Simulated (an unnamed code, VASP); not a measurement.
TiSi6Mo: VASP beside the unnamed code

```xyz
8
Lattice="3.8999 0.0000 0.0000 0.0000 1.7188 8.7316 0.0000 -1.7188 8.7316" Properties=species:S:1:pos:R:3 pbc="T T T"
Ti    0.0000    0.0000   16.1174
Si    0.0000    0.0000    5.4345
Si    0.0000    0.0000    3.0487
Si    1.9499    0.0000   11.9833
Si    1.9499    0.0000   14.3181
Si    0.0000    0.0000    9.5374
Si    1.9499    0.0000    8.0076
Mo    1.9499    0.0000    1.4061
```

Alike in both runs: functional PBE; k mesh 8 × 10 × 10; occupations gaussian, width 0.1 eV; no spin polarisation.

The unnamed code relaxed the structure, and its values are those at the end. VASP's run is a single point on that final structure, the one shown.

|  | VASP | unnamed code |
| --- | --- | --- |
| version | VASP 6.6.1 | unnamed code |
| potentials or method | VASP PAW PBE potentials, release 64 (Ti_sv, Si, Mo_sv) | scalar-relativistic, plane waves, PAW |
| plane-wave cutoff (eV) | 520 | 420 |
| valence electrons in the cell | 50 | 50 |

The unnamed code gave:

| Property | Result |
| --- | --- |
| gap on the k mesh at the Fermi level (eV) | none |
| pressure (GPa) | 0.0 |
| rms of the force components (eV/Å) | 0.002 |

Problem. Estimate VASP's values.

Solution. gap on the k mesh at the Fermi level (eV): none; pressure (GPa): 0.0; rms of the force components (eV/Å): 0.003.

A gap of «none» marks a metal or a gap that the smearing closes. With one functional, cell and mesh, what is left measures potentials, basis and numerics.

How long it took:

- unnamed code: 262 s of wall time on 1 thread of an Intel Xeon at 2.7 GHz, started by `dft run input.yaml --threads 1 --pin off --max-ram 2560MiB --backend cpu --events-out ev --progress --plain --runs-dir out`.

Each run was timed once on a host shared with other jobs, which can slow it. The unnamed code's time covers its whole relaxation, of 5 steps. The unnamed code was a development build.
